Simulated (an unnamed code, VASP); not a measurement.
## Rb2Ir in VASP and in the unnamed code

File INCAR:

```
SYSTEM = Rb2Ir
PREC = Accurate
ENCUT = 600
EDIFF = 1E-6
ISMEAR = 0
SIGMA = 0.1
LREAL = .FALSE.
LASPH = .TRUE.
NELM = 100
ALGO = Normal
ISIF = 3
LWAVE = .FALSE.
LCHARG = .FALSE.
GGA = PE
IBRION = 2
NSW = 90
EDIFFG = -0.04
```

KPOINTS

```
Automatic mesh
0
G
  4 4 4
  0 0 0
```

The input POSCAR:

```
Rb2Ir
1.0
    0.0000000000      3.6022127204      3.6022127204
    3.6022127204      0.0000000000      3.6022127204
    3.6022127204      3.6022127204      0.0000000000
Rb Ir
2 1
Direct
    0.2500000000      0.2500000000      0.2500000000
    0.7500000000      0.7500000000      0.7500000000
    0.0000000000      0.0000000000      0.0000000000
```

Input for the unnamed code:

```yaml
crystal:
  lattice:
    - [0.0, 3.6022127204, 3.6022127204]
    - [3.6022127204, 0.0, 3.6022127204]
    - [3.6022127204, 3.6022127204, 0.0]
  atoms:
    - { symbol: Rb, position: [0.25, 0.25, 0.25] }
    - { symbol: Rb, position: [0.75, 0.75, 0.75] }
    - { symbol: Ir, position: [0.0, 0.0, 0.0] }
basis:
  ecutwfc: 420
kpoints:
  mp_grid: { grid: [4, 4, 4] }
hamiltonian:
  xc: pbe
scf:
  occupations: { method: gaussian, width: 0.1 }
  lower_state_search: "off"
output:
  forces: true
  stress: true
  eigenvalues: true
relax:
  adjacent_minimum: "off"
  f_tol: 0.04
  max_steps: 70
  cell: { stress_tol: 0.4 }
```

Alike in both runs: task relaxation of cell and atoms; functional PBE; k mesh 4 × 4 × 4; occupations gaussian, width 0.1 eV; no spin polarisation.

```csv
,VASP,unnamed code
version,VASP 6.6.1,unnamed code
potentials or method,"VASP PAW PBE potentials, release 64 (Rb_sv, Ir), cutoff 600 eV","scalar-relativistic, plane waves, PAW"
valence electrons in the cell,27,35
```

|  | VASP | unnamed code | unnamed code less VASP |
| --- | --- | --- | --- |
| gap on the k mesh at the Fermi level, each at its own relaxed structure (eV) | none | none | - |
| relaxed volume (Å³/atom) | 43.49 | 42.39 | -1.095 |
| relaxed cell length with the largest relative difference (Å) | 5.693 | 5.645 | -0.0482 |

A gap of «none» marks a metal or a gap that the smearing closes. VASP's potentials hold 27 valence electrons a cell and the unnamed code's 35, so a difference there can come from the potentials and not from the codes.

The k mesh is coarse, so the values compare programs but aren't converged. Neither program's run includes spin-orbit coupling. Noted on VASP's run: the volume moved by over 15 %.

Wall times: PBE cell relaxation in the unnamed code, 7.8 s on one thread of Arm Neoverse V1. The times give a sense of scale, and aren't a controlled comparison. The hosts were shared, and the unnamed code was a development build.
